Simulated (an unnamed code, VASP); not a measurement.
**KScSe2: VASP beside the unnamed code**

```
K Se Sc
1.0
     3.99067    0.00000    0.00000
     0.00000    6.02215    0.00000
     0.00000    0.00000    9.27811
K Se Sc
2 4 2
Direct
  0.00000 0.00000 0.89261
  0.50000 0.50000 0.10739
  0.00000 0.50000 0.81001
  0.50000 0.00000 0.18999
  0.00000 0.50000 0.40530
  0.50000 0.00000 0.59470
  0.00000 0.00000 0.38643
  0.50000 0.50000 0.61357
```

Alike in both runs: task single point; functional r2SCAN; k mesh 6 × 4 × 2; no spin polarisation.

|  | VASP | unnamed code |
| --- | --- | --- |
| version | VASP 6.6.1 | unnamed code |
| potentials or method | VASP PAW PBE potentials, release 64 (K_sv, Se, Sc_sv) | plane waves, PAW |
| plane-wave cutoff (eV) | 520 | 500 |
| occupations | gaussian, width 0.01 eV | fixed |
| valence electrons in the cell | 64 | 104 |

VASP gave:

| Quantity | Value |
| --- | --- |
| gap on the k mesh at the Fermi level (eV) | 1.74 |
| pressure (GPa) | -2.6 |
| rms of the force components (eV/Å) | 0.109 |

Problem. Which values does the unnamed code return?

Solution. gap on the k mesh at the Fermi level (eV): 1.73; pressure (GPa): -2.7; rms of the force components (eV/Å): 0.118.

VASP's potentials were made for PBE, not for r2SCAN. VASP's potentials hold 64 valence electrons a cell and the unnamed code's 104, so a difference there can come from the potentials and not from the codes.

Run times:

|  | VASP | unnamed code |
| --- | --- | --- |
| wall time | not given | 22 s |
| run on | 1 core | 2 threads |
| processor | AMD EPYC 9R45 (Zen 5) | Arm Neoverse V2 |
| launch command | `mpirun -np 1 vasp_std > vasp.out` | `dft run input.yaml --threads 2 --pin off --max-ram 3686MiB --backend cpu --events-out ev --progress --plain --runs-dir out` |

Each time is that of a single run on a host shared with other jobs, which can slow it. A run may also have computed things that aren't shown. The unnamed code was a development build. These times show the scale of the cost.
